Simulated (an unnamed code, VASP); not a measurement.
# Two plane-wave programs on AlCu3

INCAR

```
SYSTEM = AlCu3
ALGO     = Fast           ! electronic algorithm
EDIFF    = 1E-6           ! SCF threshold, eV
ENCUT    = 520            ! plane-wave cutoff, eV
ISIF     = 2              ! what is computed and relaxed
ISMEAR   = 0              ! smearing method
LASPH    = .TRUE.         ! aspherical terms in the spheres
LCHARG   = .FALSE.        ! write CHGCAR
LREAL    = .FALSE.        ! projectors in reciprocal space
LWAVE    = .FALSE.        ! write WAVECAR
NBANDS   = 26             ! bands
NELM     = 100            ! most SCF steps
PREC     = Accurate       ! precision mode
SIGMA    = 0.15           ! smearing width, eV
```

Contents of KPOINTS:

```
k-points
0
G
  14 14 14
  0 0 0
```

File POSCAR:

```
AlCu3
1.0
    0.1147754299      2.8693857487      2.8693857487
    2.8693857487      0.1147754299      2.8693857487
    2.8693857487      2.8693857487      0.1147754299
Al Cu
1 3
Direct
    0.0000000000      0.0000000000      0.0000000000
    0.5000000000      0.5000000000      0.5000000000
    0.2500000000      0.2500000000      0.2500000000
    0.7500000000      0.7500000000      0.7500000000
```

Input for the unnamed code:

```yaml
crystal:
  lattice:
    - [0.1147754299, 2.8693857487, 2.8693857487]
    - [2.8693857487, 0.1147754299, 2.8693857487]
    - [2.8693857487, 2.8693857487, 0.1147754299]
  atoms:
    - { symbol: Al, position: [0.0, 0.0, 0.0] }
    - { symbol: Cu, position: [0.5, 0.5, 0.5] }
    - { symbol: Cu, position: [0.25, 0.25, 0.25] }
    - { symbol: Cu, position: [0.75, 0.75, 0.75] }
basis:
  ecutwfc: 520.0
kpoints:
  mp_grid: { grid: [14, 14, 14] }
hamiltonian:
  xc: lda
  pseudopotentials: { kind: paw, paw: { folder: soft_1 } }
scf:
  occupations: { method: gaussian, width: 0.15 }
output:
  forces: true
  stress: true
  eigenvalues: true
```

Alike in both runs: task single point; functional LDA; k mesh 14 × 14 × 14; occupations gaussian, width 0.15 eV; no spin polarisation.

|  | VASP | unnamed code |
| --- | --- | --- |
| version | VASP 6.6.1 | unnamed code |
| potentials or method | VASP PAW LDA potentials, release 64 (Al, Cu) | scalar-relativistic, plane waves, PAW |
| plane-wave cutoff (eV) | 520 | 520 |
| valence electrons in the cell | 36 | 60 |

VASP gave:

- gap on the k mesh at the Fermi level (eV): none
- pressure (GPa): 9.1
- traceless stress, the component that is largest in VASP (GPa): -4.94

Q: Estimate the unnamed code's values.

A: gap on the k mesh at the Fermi level (eV): none; pressure (GPa): 8.3; traceless stress, the component that is largest in VASP (GPa): -4.92.

The unnamed code warns that its potentials were made for another functional, while VASP's fit it. LDA's correlation is that of Perdew and Zunger in VASP and of Perdew and Wang (1992) in the unnamed code. A gap of «none» marks a metal or a gap that the smearing closes. VASP's potentials hold 36 valence electrons a cell and the unnamed code's 60, so a difference there can come from the potentials and not from the codes.

Cost of the runs:

- unnamed code: 40 s of wall time on 2 threads of an Arm Neoverse N1, started by `dft run input.yaml --threads 2 --pin off --max-ram 4096MiB --backend cpu --events-out ev --progress --plain --runs-dir out`.

Each time is that of a single run on a host shared with other jobs, which can slow it. A run may also have computed things that aren't shown. The unnamed code was a development build. These times show the scale of the cost.
